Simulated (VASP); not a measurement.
A run of VASP 6.6.1:

File INCAR:

```
PREC     = Accurate       # precision mode
ENCUT    = 400            # plane-wave cutoff, eV
EDIFF    = 1E-6           # SCF threshold, eV
ISMEAR   = 0              # smearing method
SIGMA    = 0.1            # smearing width, eV
LREAL    = False          # projectors in reciprocal space
LASPH    = True           # aspherical terms in the spheres
NELM     = 120            # most SCF steps
ALGO     = Normal         # electronic algorithm
ISIF     = 2              # what is computed and relaxed
LWAVE    = False          # write WAVECAR
LCHARG   = False          # write CHGCAR
LDIPOL   = True         
IDIPOL   = 3            
DIPOL    = 0.5 0.5 0.400
GGA      = PE             # functional
IVDW     = 12             # dispersion correction
NBANDS   = 35             # bands
GGA_COMPAT= False        
NELMDL   = -8
```

File KPOINTS:

```
regular mesh
0
Gamma
  12 12 1
```

File POSCAR:

```
MoSe2
1.0
    3.2339993172      0.0000000000      0.0000000000
   -1.6169996586      2.8007255645      0.0000000000
    0.0000000000      0.0000000000     24.4440464976
Mo Se
2 4
Direct
    0.0000000000      0.0000000000      0.2551137196
    1.0000000000      1.0000000000      0.5448375691
    0.3333333333      0.6666666667      0.3261335332
    0.6666666667      0.3333333333      0.1840939061
    0.6666666667      0.3333333333      0.6158573827
    0.3333333333      0.6666666667      0.4738177556
```

Potentials or basis: VASP PAW PBE potentials, release 64 (Mo_sv, Se).

The run is started by

```console
$ cat potpaw_PBE.64/Mo_sv/POTCAR potpaw_PBE.64/Se/POTCAR > POTCAR
$ mpirun -np 1 vasp_std > vasp.out
```

Hardware: 1 thread of Intel Xeon 8481C (shared host).

Q: How long does it take, and how much memory?

A: It took 3.9 min on 1 thread of Intel Xeon 8481C, on a shared host, peak memory 0.32 GiB. Counts: scf iterations 25, k points 19.
